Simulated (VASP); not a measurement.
# K (Fd-3m) in VASP: further runs

The runs below take K through single point, with LDA.

Program: VASP 6.6.1. These are calculated values, not measurements. Logs are shortened: lines on timing, memory, paths and dates and some standing lists are left out, and cuts for length are marked.

### 1 The cell of the first run

Symmetry: Fd-3m, No. 227, cubic system. The conventional cell has a = 8.883 Å, b = 8.883 Å, c = 8.883 Å, α = 90.00°, β = 90.00°, γ = 90.00°. Within 5.1 Å of K (site symmetry -43m) lie 4 K at 3.85 Å.

This isn't the form of K at room conditions, which is bcc.

### 2 Single point, LDA (87.61 Å³/atom)

File INCAR:

```
PREC = Accurate ; ENCUT = 500
EDIFF = 1E-6 ; ISMEAR = -1
SIGMA = 0.08 ; LREAL = F
LASPH = T ; NELM = 120
ALGO = Normal ; ISIF = 2
LWAVE = F ; LCHARG = T
GGA = CA ; LELF = T
LVHAR = T ; NBANDS = 16
GGA_COMPAT = F
```

File KPOINTS:

```
regular mesh
0
Gamma
  9 9 9
```

File POSCAR:

```
K
1.0
    0.0000000000      4.4413351492      4.4413351492
    4.4413351492      0.0000000000      4.4413351492
    4.4413351492      4.4413351492      0.0000000000
K
2
Direct
   -0.1250000000     -0.1250000000     -0.1250000000
    0.1250000000      0.1250000000      0.1250000000
```

Potentials or basis: VASP PAW LDA potentials, release 64 (K_sv).

On the command line:

```
$ cat potpaw_LDA.64/K_sv/POTCAR > POTCAR
$ mpirun -np 1 vasp_std > vasp.out
```

OUTCAR:

```text
PREC = Accurate
   ENCUT = 500
   EDIFF = 1E-6
   ISMEAR = -1
   LREAL = F
   LASPH = T
   NELM = 120
   ISIF = 2
   GGA = CA

 ion  position               nearest neighbor table
   1  0.875  0.875  0.875-
   2  0.125  0.125  0.125-

  LATTYP: Found a face centered cubic cell.
 ALAT       =     8.8826702984

  Lattice vectors:

 A1 = (   0.0000000000,   4.4413351492,   4.4413351492)
 A2 = (   4.4413351492,   0.0000000000,   4.4413351492)
 A3 = (   4.4413351492,   4.4413351492,   0.0000000000)

Analysis of symmetry for initial positions (statically):
=====================================================================
 Subroutine PRICEL returns:
 Original cell was already a primitive cell.

 Routine SETGRP: Setting up the symmetry group for a
 face centered cubic supercell.

 Subroutine GETGRP returns: Found 48 space group operations
 (whereof 12 operations were pure point group operations)
 out of a pool of 48 trial point group operations.

The static configuration has the point symmetry D_3d.
 The point group associated with its full space group is O_h .

Analysis of symmetry for dynamics (positions and initial velocities):
=====================================================================
 Subroutine PRICEL returns:
 Original cell was already a primitive cell.

 Routine SETGRP: Setting up the symmetry group for a
 face centered cubic supercell.

 Subroutine GETGRP returns: Found 48 space group operations
 (whereof 12 operations were pure point group operations)
 out of a pool of 48 trial point group operations.

The dynamic configuration has the point symmetry D_3d.
 The point group associated with its full space group is O_h .

 Subroutine INISYM returns: Found 48 space group operations
 (whereof 12 operations are pure point group operations),
 and found     1 'primitive' translations

----------------------------------------------------------------------------------------

                                     Primitive cell

  volume of cell :     175.2147

  direct lattice vectors                    reciprocal lattice vectors
     0.000000000  4.441335149  4.441335149    -0.112578759  0.112578759  0.112578759
     4.441335149  0.000000000  4.441335149     0.112578759 -0.112578759  0.112578759
     4.441335149  4.441335149  0.000000000     0.112578759  0.112578759 -0.112578759

  length of vectors
     6.280996403  6.280996403  6.280996403     0.194992131  0.194992131  0.194992131

  position of ions in fractional coordinates (direct lattice)
     0.875000000  0.875000000  0.875000000
     0.125000000  0.125000000  0.125000000

  ion indices of the primitive-cell ions
   primitive index   ion index
                 1           1
                 2           2

----------------------------------------------------------------------------------------

 KPOINTS: regular mesh

Automatic generation of k-mesh.
 Grid dimensions read from file:
 generate k-points for:    9    9    9

 Generating k-lattice:

  Cartesian coordinates                     Fractional coordinates (reciprocal lattice)
    -0.012508751  0.012508751  0.012508751     0.111111111  0.000000000  0.000000000
     0.012508751 -0.012508751  0.012508751     0.000000000  0.111111111  0.000000000
     0.012508751  0.012508751 -0.012508751     0.000000000  0.000000000  0.111111111

  Length of vectors
     0.021665792  0.021665792  0.021665792

  Shift w.r.t. Gamma in fractional coordinates (k-lattice)
     0.000000000  0.000000000  0.000000000

 Subroutine IBZKPT returns following result:
 ===========================================

 Found     35 irreducible k-points:

 Following reciprocal coordinates:
            Coordinates               Weight
  0.000000  0.000000  0.000000      1.000000
  0.111111  0.000000  0.000000      8.000000
  0.222222  0.000000  0.000000      8.000000
  0.333333  0.000000  0.000000      8.000000
  0.444444  0.000000  0.000000      8.000000
  0.111111  0.111111  0.000000      6.000000
[... 16 lines left out ...]
 -0.333333  0.333333  0.000000     12.000000
  0.444444  0.444444  0.000000      6.000000
 [... further k-points ...]
   k-points           NKPTS =     35   k-points in BZ     NKDIM =     35   number of bands    NBANDS=     16
   number of dos      NEDOS =    301   number of ions     NIONS =      2
   total plane-waves  NPLWV = 110592
   dimension x,y,z NGX =    48 NGY =   48 NGZ =   48
   dimension x,y,z NGXF=    96 NGYF=   96 NGZF=   96
   ions per type =               2
   NGX,Y,Z   is equivalent  to a cutoff of  12.70, 12.70, 12.70 a.u.
   NGXF,Y,Z  is equivalent  to a cutoff of  25.41, 25.41, 25.41 a.u.
 SYSTEM =  unknown system
   PREC   = accura    normal or accurate (medium, high low for compatibility)
   ISTART =      0    job   : 0-new  1-cont  2-samecut
   ICHARG =      2    charge: 1-file 2-atom 10-const
   ISPIN  =      1    spin polarized calculation?
   LNONCOLLINEAR =      F non collinear calculations
   LSORBIT =      F    spin-orbit coupling
   LASPH  =      T    aspherical Exc in radial PAW
   ENCUT  =  500.0 eV  36.75 Ry    6.06 a.u.  11.45 11.45 11.45*2*pi/ulx,y,z
   NELM   =    120;   NELMIN=  2; NELMDL= -5     # of ELM steps
   EDIFF  = 0.1E-05   stopping-criterion for ELM
   LREAL  =      F    real-space projection
   EDIFFG = 0.1E-04   stopping-criterion for IOM
   NSW    =      0    number of steps for IOM
   IBRION =     -1    ionic relax: 0-MD 1-quasi-New 2-CG
   NFREE  =      0    steps in history (QN), initial steepest desc. (CG)
   ISIF   =      2    stress and relaxation
   ISYM   =      2    0-nonsym 1-usesym 2-fastsym
   POTIM  = 0.5000    time-step for ionic-motion
   TEBEG  =    0.0;   TEEND  =   0.0 temperature during run
   PSTRESS=    0.0 pullay stress
   NELECT =      18.0000    total number of electrons
   NUPDOWN=      -1.0000    fix difference up-down
   EMIN   =  10.00;   EMAX   =-10.00  energy-range for DOS
   EFERMI =   0.00;   METHOD = LEGACY
   ISMEAR =    -1;   SIGMA  =   0.08  broadening in eV -4-tet -1-fermi 0-gaus
   EFERMI_NEDOS =   21; number of points for ismear=-14 and -15
   IALGO  =     38    algorithm
   IMIX   =      4    mixing-type and parameters
     AMIX     =   0.40;   BMIX     =  1.00
     AMIX_MAG =   1.60;   BMIX_MAG =  1.00
  volume/ion in A,a.u.               =      87.61       591.20
  Fermi-wavevector in a.u.,A,eV,Ry     =   0.766729  1.448908  7.998511  0.587874
  Thomas-Fermi vector in A             =   1.867132
   LORBIT       =      0    0 simple, 1 ext, 2 COOP (PROOUT), +10 PAW based schemes
   GGA     = CA    functional components
   LHFCALC =     F    Hartree Fock is set to
   AEXX    =    0.0000 exact exchange contribution
   IVDW    =     0    specifies the selected vdW correction
   LEPSILON=     F    determine dielectric tensor
   LRPA    =     F    only Hartree local field effects (RPA)
 non-spin polarized calculation
  energy-cutoff  :      500.00
  volume of cell :      175.21
 maximum number of plane-waves:      4477
 NGX is ok and might be reduce to    48

 number of electron      17.9999997 magnetization

 Free energy of the ion-electron system (eV)
  ---------------------------------------------------
  ext. energy  EPLUGINS =         0.00000000
  ---------------------------------------------------
  free energy    TOTEN  =        -1.70872371 eV

  energy without entropy =       -1.67794678  energy(sigma->0) =       -1.69333525

 E-fermi :  -0.5668     XC(G=0):  -5.3528

 val. band max:       -0.6079904571   @ k =  -0.3333   0.4444   0.2222
 cond. band min:      -0.5600084654   @ k =   0.4444   0.0000   0.0000
 fundamental gap:      0.0479819916
 Fermi energy:        -0.5667716640

 k-point     1 :       0.0000    0.0000    0.0000
  band No.  band energies     occupation
      1     -32.8389      2.00000
      2     -32.8028      2.00000
      3     -16.6012      2.00000
      4     -16.6012      2.00000
      5     -16.6012      2.00000
      6     -16.4785      2.00000
[... 8 lines left out ...]
     15       2.2940      0.00000
     16       2.2940      0.00000

 k-point     2 :       0.1111    0.0000    0.0000
  band No.  band energies     occupation
      1     -32.8381      2.00000
      2     -32.8036      2.00000
      3     -16.6029      2.00000
      4     -16.6029      2.00000
      5     -16.6010      2.00000
      6     -16.4791      2.00000
[... 8 lines left out ...]
     15       2.2278      0.00000
     16       2.3603      0.00000

 k-point     3 :       0.2222    0.0000    0.0000
  band No.  band energies     occupation
      1     -32.8359      2.00000
      2     -32.8058      2.00000
      3     -16.6072      2.00000
      4     -16.6072      2.00000
      5     -16.6005      2.00000
      6     -16.4807      2.00000
[... 8 lines left out ...]
     15       2.1845      0.00000
     16       2.5121      0.00000

 k-point     4 :       0.3333    0.0000    0.0000
  band No.  band energies     occupation
      1     -32.8328      2.00000
      2     -32.8089      2.00000
      3     -16.6117      2.00000
      4     -16.6117      2.00000
      5     -16.6001      2.00000
      6     -16.4825      2.00000
[... 8 lines left out ...]
     15       2.2069      0.00000
     16       2.7021      0.00000
[... 324 lines left out ...]
 k-point    22 :      -0.4444    0.3333    0.0000
  band No.  band energies     occupation
      1     -32.8243      2.00000
      2     -32.8174      2.00000
      3     -16.6304      2.00000
      4     -16.6249      2.00000
      5     -16.5583      2.00000
      6     -16.5248      2.00000
[... 8 lines left out ...]
     15       2.5961      0.00000
     16       3.0359      0.00000

 k-point    23 :      -0.3333    0.3333    0.0000
  band No.  band energies     occupation
      1     -32.8254      2.00000
      2     -32.8163      2.00000
      3     -16.6312      2.00000
      4     -16.6218      2.00000
      5     -16.5652      2.00000
      6     -16.5175      2.00000
[... 8 lines left out ...]
     15       2.4804      0.00000
     16       2.9852      0.00000

 k-point    24 :       0.4444    0.4444    0.0000
  band No.  band energies     occupation
      1     -32.8240      2.00000
      2     -32.8177      2.00000
      3     -16.6280      2.00000
      4     -16.6280      2.00000
      5     -16.5525      2.00000
      6     -16.5314      2.00000
[... 8 lines left out ...]
     15       2.9075      0.00000
     16       2.9076      0.00000

 [... further k-points ...]

------------------------ aborting loop because EDIFF is reached ----------------------------------------

  FORCE on cell =-STRESS in cart. coord.  units (eV):
  Direction    XX          YY          ZZ          XY          YZ          ZX
  --------------------------------------------------------------------------------------
  -------------------------------------------------------------------------------------
  Total        0.1676194      0.1676194      0.1676194     -0.0000000     -0.0000000      0.0000000
  in kB        1.5327247      1.5327247      1.5327247     -0.0000000     -0.0000000      0.0000000
  external PRESSURE =       1.5327247 kB  Pullay stress =       0.0000000 kB

 VOLUME and BASIS-vectors are now :
 -----------------------------------------------------------------------------
  energy-cutoff  :      500.00
  volume of cell :      175.21
      direct lattice vectors                 reciprocal lattice vectors
     0.000000000  4.441335149  4.441335149    -0.112578759  0.112578759  0.112578759
     4.441335149  0.000000000  4.441335149     0.112578759 -0.112578759  0.112578759
     4.441335149  4.441335149  0.000000000     0.112578759  0.112578759 -0.112578759

 POSITION                                       TOTAL-FORCE (eV/Angst)
 -----------------------------------------------------------------------------------
      7.77234      7.77234      7.77234        -0.000000     -0.000000     -0.000000
      1.11033      1.11033      1.11033         0.000000      0.000000      0.000000
 -----------------------------------------------------------------------------------
    total drift:                                0.000000      0.000000      0.000000

  FREE ENERGIE OF THE ION-ELECTRON SYSTEM (eV)
  ---------------------------------------------------
  free  energy   TOTEN  =        -1.7087237107 eV

  energy  without entropy=       -1.6779467815  energy(sigma->0) =       -1.69333525
```

Run time: 91 s. Hardware: 1 thread of Intel Xeon 8481C, shared host; peak memory 0.27 GiB.

Results:

```
Free energy            : -1.7087 eV
Pressure               : 0.2 GPa
Band gap on the k mesh : zero (bands 9 and 10 overlap by 0.24 eV)
```

Levels at points of the mesh, in eV from the Fermi level:
| k point | band 5 | band 6 | band 7 | band 8 | band 9 | band 10 | band 11 | band 12 | band 13 | band 14 |
| --- | --- | --- | --- | --- | --- | --- | --- | --- | --- | --- |
| (0.00, 0.00, 0.00) | -16.03 | -15.91 | -15.91 | -15.91 | -1.98 | 2.47 | 2.47 | 2.47 | 2.69 | 2.69 |

### 3 Single point, LDA (42.85 Å³/atom)

This run uses another cell than the first one, of 42.85 Å³/atom.

File INCAR:

```
SYSTEM = K
PREC = Accurate
ENCUT = 500
EDIFF = 1E-6
ISMEAR = -1
SIGMA = 0.08
LREAL = .False.
LASPH = .True.
NELM = 120
ALGO = Normal
ISIF = 2
LWAVE = .False.
LCHARG = .False.
GGA = CA
NBANDS = 16
GGA_COMPAT = .False.
```

File KPOINTS:

```
regular mesh
0
Gamma
  9 9 9
  0 0 0
```

File POSCAR:

```
K
1.0
    0.0000000000      3.4993585424      3.4993585424
    3.4993585424      0.0000000000      3.4993585424
    3.4993585424      3.4993585424      0.0000000000
K
2
Direct
   -0.1250000000     -0.1250000000     -0.1250000000
    0.1250000000      0.1250000000      0.1250000000
```

Potentials or basis: VASP PAW LDA potentials, release 64 (K_sv).

On the command line:

```
$ cat potpaw_LDA.64/K_sv/POTCAR > POTCAR
$ mpirun -np 1 vasp_std > vasp.out
```

Wall time 19 s (1 thread of Intel Xeon 8481C, shared host); peak memory 0.18 GiB.

Results (log left out):

| Quantity | Value |
| --- | --- |
| Free energy | -0.9478 eV |
| Pressure | 3.9 GPa |
| Band gap on the k mesh | zero (bands 9 and 10 overlap by 0.12 eV) |

Levels at points of the mesh, in eV from the Fermi level:
| k point | band 7 | band 8 | band 9 | band 10 | band 11 | band 12 |
| --- | --- | --- | --- | --- | --- | --- |
| (0.00, 0.00, 0.00) | -15.99 | -15.99 | -2.79 | 2.36 | 2.36 | 2.90 |

Caveat: the cell stands under pressure.

### 4 Single point, LDA

This run uses another cell than the first one, of 95.23 Å³/atom.

File INCAR:

```
SYSTEM = K
PREC     = Accurate       ! precision mode
ENCUT    = 500            ! plane-wave cutoff, eV
EDIFF    = 1E-6           ! SCF threshold, eV
ISMEAR   = -1             ! smearing method
SIGMA    = 0.08           ! smearing width, eV
LREAL    = .FALSE.        ! projectors in reciprocal space
LASPH    = .TRUE.         ! aspherical terms in the spheres
NELM     = 120            ! most SCF steps
ALGO     = Normal         ! electronic algorithm
ISIF     = 2              ! what is computed and relaxed
LWAVE    = .FALSE.        ! write WAVECAR
LCHARG   = .FALSE.        ! write CHGCAR
GGA      = CA             ! functional
NBANDS   = 16             ! bands
GGA_COMPAT= .FALSE.
```

File KPOINTS:

```
regular mesh
0
G
  9 9 9
  0 0 0
```

File POSCAR:

```
K
1.0
    0.0000000000      4.5665085075      4.5665085075
    4.5665085075      0.0000000000      4.5665085075
    4.5665085075      4.5665085075      0.0000000000
K
2
Direct
   -0.1250000000     -0.1250000000     -0.1250000000
    0.1250000000      0.1250000000      0.1250000000
```

On the command line:

```
$ cat potpaw_LDA.64/K_sv/POTCAR > POTCAR
$ mpirun -np 1 vasp_std > vasp.out
```

It took 68 s on 1 thread of Intel Xeon (Emerald Rapids), shared host; peak memory 0.28 GiB.

It converged, with:

```
Free energy            : -1.7167 eV
Pressure               : 0.0 GPa
Band gap on the k mesh : zero (bands 9 and 10 overlap by 0.15 eV)
```

Levels at points of the mesh, in eV from the Fermi level:
```tsv
k point	band 5	band 6	band 7	band 8	band 9	band 10	band 11	band 12	band 13	band 14
(0.00, 0.00, 0.00)	-16.01	-15.91	-15.91	-15.91	-1.87	2.42	2.42	2.42	2.70	2.70
```

### 5 Single point, LDA (49.52 Å³/atom)

This run uses another cell than the first one, of 49.52 Å³/atom.

File INCAR:

```
SYSTEM = K
ALGO = Normal
EDIFF = 1E-6
ENCUT = 500
GGA_COMPAT = .FALSE.
ISIF = 2
ISMEAR = -1
LASPH = .TRUE.
LCHARG = .FALSE.
LREAL = .FALSE.
LWAVE = .FALSE.
NBANDS = 16
NELM = 120
PREC = Accurate
SIGMA = 0.08
```

File KPOINTS:

```
k-points
0
G
  9 9 9
  0 0 0
```

File POSCAR:

```
K
1.0
    0.0000000000      3.6721356766      3.6721356766
    3.6721356766      0.0000000000      3.6721356766
    3.6721356766      3.6721356766      0.0000000000
K
2
Direct
   -0.1250000000     -0.1250000000     -0.1250000000
    0.1250000000      0.1250000000      0.1250000000
```

On the command line:

```
$ cat potpaw_LDA.64/K_sv/POTCAR > POTCAR
$ mpirun -np 1 vasp_std > vasp.out
```

Wall time 38 s (1 thread of Intel Xeon 8481C, shared host); peak memory 0.21 GiB.

It converged, with:

| Property | Result |
| --- | --- |
| Free energy | -1.2164 eV |
| Pressure | 2.6 GPa |
| Band gap on the k mesh | zero (bands 9 and 10 overlap by 0.32 eV) |

Levels at points of the mesh, in eV from the Fermi level:
```csv
k point,band 7,band 8,band 9,band 10,band 11,band 12
"(0.00, 0.00, 0.00)",-16.02,-16.02,-2.69,2.43,2.43,2.78
```

### 6 Overview

```csv
cell,gap on the mesh (eV),pressure (GPa)
"a = 6.281 Å, angles 60.0°, 2 atoms",none,0.2
"a = 4.949 Å, angles 60.0°, 2 atoms",none,3.9
"a = 6.458 Å, angles 60.0°, 2 atoms",none,0.0
"a = 5.193 Å, angles 60.0°, 2 atoms",none,2.6
```

Alike in all rows: task single point; level LDA; potentials or basis VASP PAW LDA potentials, release 64 (K_sv); no spin polarisation; k mesh 9 × 9 × 9; cutoff (eV) 500; smearing fermi-dirac 0.08 eV.

Caveats: the cell stands under pressure (at least some runs).

Absolute energies hang on the potentials; compare differences alone.

The gap in the log of VASP goes by the Fermi energy; the results here count the filled bands.